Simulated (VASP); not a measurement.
# ReS (P6_3/mmc) in VASP: single point with r2SCAN

Aim: the single point of ReS with r2SCAN.

Everything below comes from runs of VASP 6.6.1. Logs are shortened: lines on timing, memory, paths and dates and some standing lists are left out, and cuts for length are marked.

### Step 1. The cell of the first run

Symmetry: P6_3/mmc, No. 194, hexagonal system. Conventional cell: a = 3.655 Å, b = 3.655 Å, c = 5.186 Å, α = 90.00°, β = 90.00°, γ = 120.00°. Re (site symmetry -3m) has 6 S at 2.48 Å and 2 Re at 2.59 Å within 3.3 Å. Within 3.4 Å of S (site symmetry -6m2) lie 6 Re at 2.48 Å and 6 S at 3.34 Å.

### Step 2. Single point, r2SCAN

The input, POSCAR:

```
ReS
1.0
    3.6554562796      0.0000000000      0.0000000000
   -1.8277281398      3.1657180006      0.0000000000
    0.0000000000      0.0000000000      5.1859829610
Re S
2 2
Direct
    0.0000000000      0.0000000000      0.0000000000
    0.0000000000      0.0000000000      0.5000000000
    0.3333333333      0.6666666667      0.2500000000
    0.6666666667      0.3333333333      0.7500000000
```

The input, INCAR.step1:

```
PREC = Accurate
ENCUT = 610
ISMEAR = 0
SIGMA = 0.1
LREAL = F
LASPH = T
NELM = 120
NBANDS = 29
GGA = PE
ALGO = Normal
EDIFF = 1E-5
LWAVE = T
LCHARG = F
GGA_COMPAT = F
```

The input, INCAR.step2:

```
PREC = Accurate
ENCUT = 610
EDIFF = 1E-6
ISMEAR = 0
SIGMA = 0.1
LREAL = F
LASPH = T
NELM = 120
ALGO = Normal
ISIF = 2
LWAVE = F
LCHARG = T
METAGGA = R2SCAN
LMIXTAU = T
LELF = T
LVHAR = T
NBANDS = 29
ISTART = 1
GGA_COMPAT = F
```

The input, KPOINTS:

```
regular mesh
0
Gamma
  12 12 8
```

Potentials or basis: VASP PAW PBE potentials, release 64 (Re_sv_GW, S).

The run is started by

```
> cat potpaw_PBE.64/Re_sv_GW/POTCAR potpaw_PBE.64/S/POTCAR > POTCAR
> cp INCAR.step1 INCAR
> mpirun -np 1 vasp_std > vasp.out
> cp INCAR.step2 INCAR
> mpirun -np 1 vasp_std > vasp.out
```

OUTCAR:

```text
PREC = Accurate
   ENCUT = 610
   EDIFF = 1E-6
   ISMEAR = 0
   LREAL = F
   LASPH = T
   NELM = 120
   ISIF = 2
   METAGGA = R2SCAN
   ISTART = 1

 ion  position               nearest neighbor table
   1  0.000  0.000  0.000-   3 2.48   4 2.48   4 2.48   3 2.48   4 2.48   3 2.48   2 2.59   2 2.59

   2  0.000  0.000  0.500-   3 2.48   4 2.48   4 2.48   3 2.48   4 2.48   3 2.48   1 2.59   1 2.59

   3  0.333  0.667  0.250-   1 2.48   2 2.48   1 2.48   2 2.48   1 2.48   2 2.48
   4  0.667  0.333  0.750-   1 2.48   2 2.48   1 2.48   2 2.48   1 2.48   2 2.48

  LATTYP: Found a hexagonal cell.
 ALAT       =     3.6554562796
 C/A-ratio  =     1.4186964812

  Lattice vectors:

 A1 = (   3.6554562796,   0.0000000000,   0.0000000000)
 A2 = (  -1.8277281398,   3.1657180006,   0.0000000000)
 A3 = (   0.0000000000,   0.0000000000,   5.1859829610)

Analysis of symmetry for initial positions (statically):
=====================================================================
 Subroutine PRICEL returns:
 Original cell was already a primitive cell.

 Routine SETGRP: Setting up the symmetry group for a
 hexagonal supercell.

 Subroutine GETGRP returns: Found 24 space group operations
 (whereof 12 operations were pure point group operations)
 out of a pool of 24 trial point group operations.

The static configuration has the point symmetry D_3d.
 The point group associated with its full space group is D_6h.

Analysis of symmetry for dynamics (positions and initial velocities):
=====================================================================
 Subroutine PRICEL returns:
 Original cell was already a primitive cell.

 Routine SETGRP: Setting up the symmetry group for a
 hexagonal supercell.

 Subroutine GETGRP returns: Found 24 space group operations
 (whereof 12 operations were pure point group operations)
 out of a pool of 24 trial point group operations.

The dynamic configuration has the point symmetry D_3d.
 The point group associated with its full space group is D_6h.

 Subroutine INISYM returns: Found 24 space group operations
 (whereof 12 operations are pure point group operations),
 and found     1 'primitive' translations

----------------------------------------------------------------------------------------

                                     Primitive cell

  volume of cell :      60.0129

  direct lattice vectors                    reciprocal lattice vectors
     3.655456280  0.000000000  0.000000000     0.273563660  0.157942053  0.000000000
    -1.827728140  3.165718001  0.000000000     0.000000000  0.315884106  0.000000000
     0.000000000  0.000000000  5.185982961     0.000000000  0.000000000  0.192827475

  length of vectors
     3.655456280  3.655456280  5.185982961     0.315884106  0.315884106  0.192827475

  position of ions in fractional coordinates (direct lattice)
     0.000000000  0.000000000  0.000000000
     0.000000000  0.000000000  0.500000000
     0.333333333  0.666666667  0.250000000
     0.666666667  0.333333333  0.750000000

  ion indices of the primitive-cell ions
   primitive index   ion index
                 1           1
                 2           2
                 3           3
                 4           4

----------------------------------------------------------------------------------------

 KPOINTS: regular mesh

Automatic generation of k-mesh.
 Grid dimensions read from file:
 generate k-points for:   12   12    8

 Generating k-lattice:

  Cartesian coordinates                     Fractional coordinates (reciprocal lattice)
     0.022796972  0.013161838  0.000000000     0.083333333 -0.000000000  0.000000000
     0.000000000  0.026323675  0.000000000     0.000000000  0.083333333  0.000000000
     0.000000000  0.000000000  0.024103434     0.000000000  0.000000000  0.125000000

  Length of vectors
     0.026323675  0.026323675  0.024103434

  Shift w.r.t. Gamma in fractional coordinates (k-lattice)
     0.000000000  0.000000000  0.000000000

 Subroutine IBZKPT returns following result:
 ===========================================

 Found     95 irreducible k-points:

 Following reciprocal coordinates:
            Coordinates               Weight
  0.000000  0.000000  0.000000      1.000000
  0.083333 -0.000000  0.000000      6.000000
  0.166667 -0.000000  0.000000      6.000000
  0.250000  0.000000  0.000000      6.000000
  0.333333 -0.000000  0.000000      6.000000
  0.416667  0.000000  0.000000      6.000000
[... 16 lines left out ...]
  0.250000  0.000000  0.125000     12.000000
  0.333333 -0.000000  0.125000     12.000000
 [... further k-points ...]
   k-points           NKPTS =     95   k-points in BZ     NKDIM =     95   number of bands    NBANDS=     29
   number of dos      NEDOS =    301   number of ions     NIONS =      4
   total plane-waves  NPLWV =  37800
   dimension x,y,z NGX =    30 NGY =   30 NGZ =   42
   dimension x,y,z NGXF=    60 NGYF=   60 NGZF=   84
   ions per type =               2   2
   NGX,Y,Z   is equivalent  to a cutoff of  13.64, 13.64, 13.46 a.u.
   NGXF,Y,Z  is equivalent  to a cutoff of  27.29, 27.29, 26.93 a.u.
 SYSTEM =  unknown system
   PREC   = accura    normal or accurate (medium, high low for compatibility)
   ISTART =      1    job   : 0-new  1-cont  2-samecut
   ICHARG =      0    charge: 1-file 2-atom 10-const
   ISPIN  =      1    spin polarized calculation?
   LNONCOLLINEAR =      F non collinear calculations
   LSORBIT =      F    spin-orbit coupling
   LASPH  =      T    aspherical Exc in radial PAW
   ENCUT  =  610.0 eV  44.83 Ry    6.70 a.u.   7.36  7.36 10.44*2*pi/ulx,y,z
   NELM   =    120;   NELMIN=  2; NELMDL=  0     # of ELM steps
   EDIFF  = 0.1E-05   stopping-criterion for ELM
   LREAL  =      F    real-space projection
[... 7 lines left out ...]
   TEBEG  =    0.0;   TEEND  =   0.0 temperature during run
   PSTRESS=    0.0 pullay stress
   NELECT =      42.0000    total number of electrons
   NUPDOWN=      -1.0000    fix difference up-down
   EMIN   =  10.00;   EMAX   =-10.00  energy-range for DOS
   EFERMI =   0.00;   METHOD = LEGACY
   ISMEAR =     0;   SIGMA  =   0.10  broadening in eV -4-tet -1-fermi 0-gaus
   EFERMI_NEDOS =   21; number of points for ismear=-14 and -15
   IALGO  =     38    algorithm
   IMIX   =      4    mixing-type and parameters
     AMIX     =   0.40;   BMIX     =  1.00
     AMIX_MAG =   1.60;   BMIX_MAG =  1.00
  volume/ion in A,a.u.               =      15.00       101.25
  Fermi-wavevector in a.u.,A,eV,Ry     =   1.453482  2.746683 28.743799  2.112610
  Thomas-Fermi vector in A             =   2.570743
   LORBIT       =      0    0 simple, 1 ext, 2 COOP (PROOUT), +10 PAW based schemes
   METAGGA = R2SCAN    functional components
   LHFCALC =     F    Hartree Fock is set to
   AEXX    =    0.0000 exact exchange contribution
   IVDW    =     0    specifies the selected vdW correction
   LEPSILON=     F    determine dielectric tensor
   LRPA    =     F    only Hartree local field effects (RPA)
 non-spin polarized calculation
 Gauss-broadening in eV      SIGMA  =   0.10
  energy-cutoff  :      610.00
  volume of cell :       60.01
 maximum number of plane-waves:      2103
 NGX is ok and might be reduce to    30

 number of electron      42.0000001 magnetization

 Free energy of the ion-electron system (eV)
  ---------------------------------------------------
  ext. energy  EPLUGINS =         0.00000000
  ---------------------------------------------------
  free energy    TOTEN  =      -122.71285881 eV

  energy without entropy =     -122.70142823  energy(sigma->0) =     -122.70714352

 E-fermi :  11.4196     XC(G=0): -13.4378

 val. band max:       11.3895806015   @ k =   0.1667   0.1667   0.1250
 cond. band min:      11.4248345296   @ k =   0.2500   0.1667   0.1250
 fundamental gap:      0.0352539281
 Fermi energy:        11.4195746829

 k-point     1 :       0.0000    0.0000    0.0000
  band No.  band energies     occupation
      1     -70.9239      2.00000
      2     -70.8304      2.00000
      3     -32.9265      2.00000
      4     -32.1000      2.00000
      5     -32.1000      2.00000
      6     -31.9563      2.00000
[... 21 lines left out ...]
     28      16.6679      0.00000
     29      17.3492      0.00000

 k-point     2 :       0.0833   -0.0000    0.0000
  band No.  band energies     occupation
      1     -70.9238      2.00000
      2     -70.8302      2.00000
      3     -32.9255      2.00000
      4     -32.1045      2.00000
      5     -32.1010      2.00000
      6     -31.9595      2.00000
[... 21 lines left out ...]
     28      16.4206      0.00000
     29      17.9528      0.00000

 k-point     3 :       0.1667   -0.0000    0.0000
  band No.  band energies     occupation
      1     -70.9235      2.00000
      2     -70.8300      2.00000
      3     -32.9228      2.00000
      4     -32.1171      2.00000
      5     -32.1039      2.00000
      6     -31.9689      2.00000
[... 21 lines left out ...]
     28      16.2110      0.00000
     29      18.5250      0.00000

 k-point     4 :       0.2500    0.0000    0.0000
  band No.  band energies     occupation
      1     -70.9231      2.00000
      2     -70.8296      2.00000
      3     -32.9190      2.00000
      4     -32.1342      2.00000
      5     -32.1079      2.00000
      6     -31.9819      2.00000
[... 597 lines left out ...]
     28      16.5897      0.00000
     29      18.4683      0.00000

 k-point    23 :       0.2500    0.0000    0.1250
  band No.  band energies     occupation
      1     -70.9196      2.00000
      2     -70.8332      2.00000
      3     -32.8756      2.00000
      4     -32.1285      2.00000
      5     -32.1024      2.00000
      6     -31.9878      2.00000
[... 21 lines left out ...]
     28      17.6603      0.00000
     29      18.7387      0.00000

 k-point    24 :       0.3333   -0.0000    0.1250
  band No.  band energies     occupation
      1     -70.9192      2.00000
      2     -70.8328      2.00000
      3     -32.8720      2.00000
      4     -32.1455      2.00000
      5     -32.1065      2.00000
      6     -32.0007      2.00000
[... 21 lines left out ...]
     28      18.2775      0.00000
     29      19.0009      0.00000

 [... further k-points ...]

------------------------ aborting loop because EDIFF is reached ----------------------------------------

  FORCE on cell =-STRESS in cart. coord.  units (eV):
  Direction    XX          YY          ZZ          XY          YZ          ZX
  --------------------------------------------------------------------------------------
  -------------------------------------------------------------------------------------
  Total       -0.2219739     -0.2219739     -0.2869858      0.0000000      0.0000000     -0.0000000
  in kB       -5.9260824     -5.9260824     -7.6617159      0.0000000      0.0000000     -0.0000000
  external PRESSURE =      -6.5046269 kB  Pullay stress =       0.0000000 kB

 VOLUME and BASIS-vectors are now :
 -----------------------------------------------------------------------------
  energy-cutoff  :      610.00
  volume of cell :       60.01
      direct lattice vectors                 reciprocal lattice vectors
     3.655456280  0.000000000  0.000000000     0.273563660  0.157942053  0.000000000
    -1.827728140  3.165718001  0.000000000     0.000000000  0.315884106  0.000000000
     0.000000000  0.000000000  5.185982961     0.000000000  0.000000000  0.192827475

 POSITION                                       TOTAL-FORCE (eV/Angst)
 -----------------------------------------------------------------------------------
      0.00000      0.00000      0.00000         0.000000      0.000000      0.000000
      0.00000      0.00000      2.59299         0.000000      0.000000      0.000000
     -0.00000      2.11048      1.29650         0.000000     -0.000000     -0.000000
      1.82773      1.05524      3.88949        -0.000000      0.000000      0.000000
 -----------------------------------------------------------------------------------
    total drift:                               -0.000000      0.000000     -0.000000

  FREE ENERGIE OF THE ION-ELECTRON SYSTEM (eV)
  ---------------------------------------------------
  free  energy   TOTEN  =      -122.7128588138 eV

  energy  without entropy=     -122.7014282303  energy(sigma->0) =     -122.70714352
```

Wall time 6.1 min (1 thread of Intel Xeon 6975P-C (Granite Rapids), shared host); peak memory 0.33 GiB.

What came out:

```yaml
Free_energy: -122.7129 eV
Pressure: -0.7 GPa
Band_gap_on_the_k_mesh: zero (bands 21 and 22 overlap by 2.47 eV)
```

Stress tensor (GPa, compression positive):
```
-0.59  0.00  0.00
 0.00 -0.59  0.00
 0.00  0.00 -0.77
```

Caveat: the PAW data sets were made with another functional, which shifts forces and pressure a little; spin-orbit coupling is left out, which moves the levels of the heavy elements.

The gap in the log of VASP goes by the Fermi energy; the results here count the filled bands.